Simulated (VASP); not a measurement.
YHf7O15 (a cell with a defect): single point with PBE

The system is YHf7O15 (a cell with a defect).

```
CELL_PARAMETERS angstrom
-0.89291 5.21249 5.27760
4.26871 0.00000 5.27256
5.16162 5.21249 -0.00503
ATOMIC_POSITIONS crystal
Hf 0.44230 0.26463 0.01221
Hf 0.94956 0.77507 0.51509
Hf 0.00626 0.77940 0.95217
Hf 0.51127 0.28010 0.44221
Hf 0.06503 0.23147 0.48471
Hf 0.55343 0.73479 0.98631
Hf 0.98392 0.22519 0.05608
Y 0.48722 0.72048 0.55290
O 0.12817 0.84991 0.61194
O 0.64166 0.33295 0.10119
O 0.10103 0.41832 0.13667
O 0.62236 0.90724 0.62988
O 0.35824 0.65291 0.90849
O 0.86799 0.16252 0.39440
O 0.38695 0.10243 0.35938
O 0.89542 0.58189 0.86161
O 0.29783 0.02610 0.05057
O 0.03278 0.13386 0.80084
O 0.56210 0.60206 0.29196
O 0.18945 0.47285 0.46337
O 0.69563 0.96577 0.96114
O 0.45982 0.36100 0.70069
O 0.94866 0.87659 0.20503
```

```yaml
Program: VASP 6.6.1
Task: single point
Functional: PBE
Potentials_or_basis: VASP PAW PBE potentials, release 64 (Hf_pv, Y_sv, O)
Cutoff: 520 eV
k_mesh: 2 × 2 × 2, shifted
Occupations: fermi-dirac, width 0.01 eV
Spin: collinear spin
Starting_moments: "[0.0, 0.05, 0.0, 0.01, 0.07, 0.0, 0.0, 0.03, 0.02, 0.0, 0.0, 0.02, 0.0, 0.0, 0.01, 0.01, 0.0, 0.01, 0.0, 0.01, 0.0, 0.01, 0.01] μB"
Fixed_moment: 1 μB
```

The pressure is -1.0 GPa, the largest force is 0.351 eV/Å and the net moment is 1.00 μB per cell. The site moments are Hf +0.00, +0.13, +0.01, +0.19 (each value once); Y +0.10; O +0.02, +0.00, +0.01 (each value once) μB and the valence electrons inside the program's atomic spheres are Hf 8.36, 8.42, 8.33, 8.34, 8.35 (each value once); Y 9.95; O 5.11, 5.09, 5.08, 5.10 (each value once).

Forces in eV/Å, atoms in the order of the input:
```
Hf  -0.093  0.028 -0.067
Hf  -0.081  0.033  0.102
Hf   0.018  0.029  0.349
Hf  -0.082  0.101  0.206
Hf  -0.025  0.089  0.139
Hf   0.015  0.152  0.086
Hf  -0.065 -0.059 -0.221
Y   -0.045 -0.140  0.027
O    0.062 -0.009  0.051
O   -0.028 -0.085  0.062
O    0.017 -0.060 -0.116
O    0.025 -0.033 -0.083
O    0.129  0.076 -0.096
O    0.029 -0.020 -0.088
O    0.100 -0.076  0.039
O    0.082 -0.044  0.145
O   -0.005 -0.067  0.227
O   -0.055 -0.076 -0.220
O    0.010 -0.268 -0.174
O    0.054  0.026 -0.233
O    0.021  0.023 -0.324
O   -0.076  0.222  0.069
O   -0.006  0.160  0.121
```

Stress tensor (GPa, compression positive):
```
-0.75 -0.30  1.21
-0.30  0.08 -0.02
 1.21 -0.02 -2.33
```

It took 28 min on 1 thread of Intel Xeon 8259CL, on a shared host, peak memory 0.75 GiB.

Caveat: the k points lie up to 0.55 Å⁻¹ apart; the total moment is fixed, so each spin has its own Fermi level.
